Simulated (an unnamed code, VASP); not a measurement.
**SnO2: VASP beside the unnamed code**

```
CELL_PARAMETERS angstrom
3.47198 0.00000 0.00000
0.00000 3.47198 0.00000
0.00000 0.00000 4.89594
ATOMIC_POSITIONS crystal
Sn 0.00000 0.00000 0.25551
O 0.50000 0.50000 0.41061
O 0.50000 0.50000 0.10047
```

Alike in both runs: functional PBE; k mesh 6 × 6 × 4; occupations gaussian, width 0.1 eV; no spin polarisation.

The unnamed code relaxed the structure, and its values are those at the end. VASP's run is a single point on that final structure, the one shown.

|  | VASP | unnamed code |
| --- | --- | --- |
| version | VASP 6.6.1 | unnamed code |
| potentials or method | VASP PAW PBE potentials, release 64 (Sn_d, O_h) | scalar-relativistic, plane waves, PAW |
| plane-wave cutoff (eV) | 1340 | 420 |
| valence electrons in the cell | 26 | 26 |

The unnamed code gave:

* gap on the k mesh at the Fermi level (eV): 0.55
* least direct gap on the mesh (eV): 1.24
* pressure (GPa): 0.1
* rms of the force components (eV/Å): 0.013

Q: Which values does VASP return?

A: gap on the k mesh at the Fermi level (eV): 0.55; least direct gap on the mesh (eV): 1.24; pressure (GPa): 0.0; rms of the force components (eV/Å): 0.027.

Cost of the runs:

- unnamed code: 31 s of wall time on 1 thread of an Arm Neoverse V2, started by `dft run input.yaml --threads 1 --pin off --max-ram 2048MiB --backend cpu --events-out ev --progress --plain --runs-dir out`.

Each run was timed once on a shared host, so it is rough. The unnamed code's time covers its whole relaxation, of 13 steps. The unnamed code was a development build. These times show the scale of the cost.
